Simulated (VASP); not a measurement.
Wanted: the native input for a VASP 6.6.1 run.

| Item | Value |
| --- | --- |
| Task | electric field gradients |
| Functional | PBEsol |
| Potentials or basis | VASP PAW PBE potentials, release 64 (Ce, In_d, Ir) |
| Cutoff | 520 eV |
| k mesh | 7 × 7 × 5 |
| Occupations | fermi-dirac, width 0.05 eV |
| Spin | collinear spin, ferromagnetic start |
| Starting moments | [1.0, 0.0, 0.0, 0.0, 0.0, 0.0, 0.0] μB |
| Dipole correction | no |
| Further INCAR settings | ALGO = Normal; EDIFF = 1e-08; NBANDS = 56 |

The structure of CeIn5Ir lies in POSCAR:

```
CeIn5Ir
1.0
    4.7036781800      0.0000000000      0.0000000000
    0.0000000000      4.7036781800      0.0000000000
    0.0000000000      0.0000000000      7.5178651100
Ce In Ir
1 5 1
Direct
    0.0000000000      0.0000000000      0.0000000000
    0.5000000000      0.0000000000      0.6949838336
    0.0000000000      0.5000000000      0.6949838336
    0.5000000000      0.5000000000      0.0000000000
    0.0000000000      0.5000000000      0.3050161664
    0.5000000000      0.0000000000      0.3050161664
    0.0000000000      0.0000000000      0.5000000000
```

These files were run (other wordings do the same):

INCAR

```
SYSTEM = CeIn5Ir
PREC = Accurate
ENCUT = 520
EDIFF = 1E-8
ISMEAR = -1
SIGMA = 0.05
LREAL = .FALSE.
LASPH = .TRUE.
NELM = 150
ALGO = Normal
ISIF = 2
LWAVE = .FALSE.
LCHARG = .FALSE.
ISPIN = 2
MAGMOM = 1 0 0 0 0 0 0
LORBIT = 11
LMAXMIX = 6
GGA = PS
LEFG = .TRUE.
NBANDS = 56
```

KPOINTS

```
Automatic mesh
0
G
  7 7 5
  0 0 0
```

Potentials or basis: VASP PAW PBE potentials, release 64 (Ce, In_d, Ir).

The run is started by

```sh
$ cat potpaw_PBE.64/Ce/POTCAR potpaw_PBE.64/In_d/POTCAR potpaw_PBE.64/Ir/POTCAR > POTCAR
$ mpirun -np 1 vasp_std > vasp.out
```

Results of the run:

The pressure is -2.8 GPa and the largest force is 0.183 eV/Å. The net moment is 0.74 μB per cell, the site moments are Ce +0.62; In +0.01; Ir -0.01 μB and the largest electric field gradient by atom is Ce -6.0; In +217.1, +87.1 (each value once); Ir +7.9 V/Å². The valence electrons inside the program's atomic spheres are Ce 9.62; In 11.46, 11.43 (each value once); Ir 8.26.

Caveat: the magnetic or orbital state may not be the lowest; without QUAD_EFG the Cq values of the log hold for a quadrupole moment of 1 mb, not for the nuclei; the PAW data sets were made with another functional, which shifts forces and pressure a little.

Wall time 7 min on 1 thread of Intel(R) Xeon(R) 6975P-C (Granite Rapids) (shared host), peak memory 0.59 GiB.
